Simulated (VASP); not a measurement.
Here is a VASP 6.6.1 calculation.

The input INCAR:

```
SYSTEM = PrScO
  PREC = Accurate
  ENCUT = 600
  EDIFF = 1E-6
  ISMEAR = 0
  SIGMA = 0.1
  LREAL = .FALSE.
  LASPH = .TRUE.
  NELM = 200
  ALGO = Normal
  ISIF = 2
  LWAVE = .FALSE.
  LCHARG = .FALSE.
  GGA = PE
  NBANDS = 21
  GGA_COMPAT = .FALSE.
  LMAXMIX = 6
```

The input KPOINTS:

```
regular mesh
0
G
  10 10 8
  0 0 0
```

File POSCAR:

```
PrScO
1.0
    3.8140459080      0.0000000000      0.0000000000
    0.0000000000      3.8140459080      0.0000000000
    0.0000000000      0.0000000000      4.2544879388
Pr Sc O
1 1 1
Direct
    0.0000000000      0.0000000000      0.5000000000
    0.5000000000      0.5000000000      0.0000000000
    0.5000000000      0.5000000000      0.5000000000
```

Potentials or basis: VASP PAW PBE potentials, release 64 (Pr_3, Sc_sv, O), 4f in core.

Command:

```sh
$ cat potpaw_PBE.64/Pr_3/POTCAR potpaw_PBE.64/Sc_sv/POTCAR potpaw_PBE.64/O/POTCAR > POTCAR
$ mpirun -np 1 vasp_std > vasp.out
```

(1) Estimate the pressure.

(2) What does it give for the band gap on the k mesh?

Answers

(1) -4.1 GPa.

(2) zero (bands 14 and 15 overlap by 1.18 eV).

Caveat: the cell stands under tension; spin-orbit coupling is left out, which moves the levels of the heavy elements; the 4f electrons are frozen in the core, so they carry no moment and show no levels; the run has no spin polarisation.

The PBE single point behind this (3 atoms in its input) took 74 s of wall time on one MPI rank of Intel Xeon 6975P-C (Granite Rapids). The host was shared with other jobs, which can slow a run.
